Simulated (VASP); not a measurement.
**Li2AlO: single point with PBE**

Crystal: Li2AlO.

```
Li Al O
1.0
     2.74251   -2.78929    0.00000
     2.74251    2.78929    0.00000
     0.00000    0.00000    3.89147
Li Al O
2 1 1
Direct
  0.00000 0.50000 0.49973
  0.50000 0.00000 0.50027
  0.00000 0.00000 0.00000
  0.00000 0.00000 0.50000
```

The cell was generated, and may not be a known phase.

```
Program             : VASP 6.6.1
Task                : single point
Functional          : PBE
Potentials or basis : VASP PAW PBE potentials, release 64 (Li_sv, Al, O)
Cutoff              : 750 eV
k mesh              : 6 × 6 × 5
Occupations         : gaussian, width 0.2 eV
Spin                : no spin polarisation
```

```
Pressure               : 0.0 GPa
Band gap on the k mesh : zero (an odd number of electrons rules out a gap without spin polarisation)
```

Stress tensor (GPa, compression positive):
```
 0.29  0.00  0.00
 0.00 -0.19  0.00
 0.00  0.00 -0.14
```

Levels at points of the mesh, in eV from the Fermi level:
```csv
k point,band 3,band 4,band 5,band 6,band 7,band 8,band 9,band 10,band 11,band 12
"(0.00, 0.00, 0.00)",-20.16,-7.04,-6.00,-5.97,-4.63,3.56,3.89,3.92,4.55,4.76
"(0.50, 0.00, 0.00)",-20.22,-6.91,-6.24,-5.84,-2.82,-0.72,4.30,4.76,4.78,5.23
"(0.50, 0.50, 0.00)",-20.28,-6.79,-5.86,-5.82,-0.98,-0.72,0.75,0.87,5.07,5.21
```

It took 42 s on 1 thread of Intel Xeon 8481C, with other jobs on the host, peak memory 0.23 GiB.
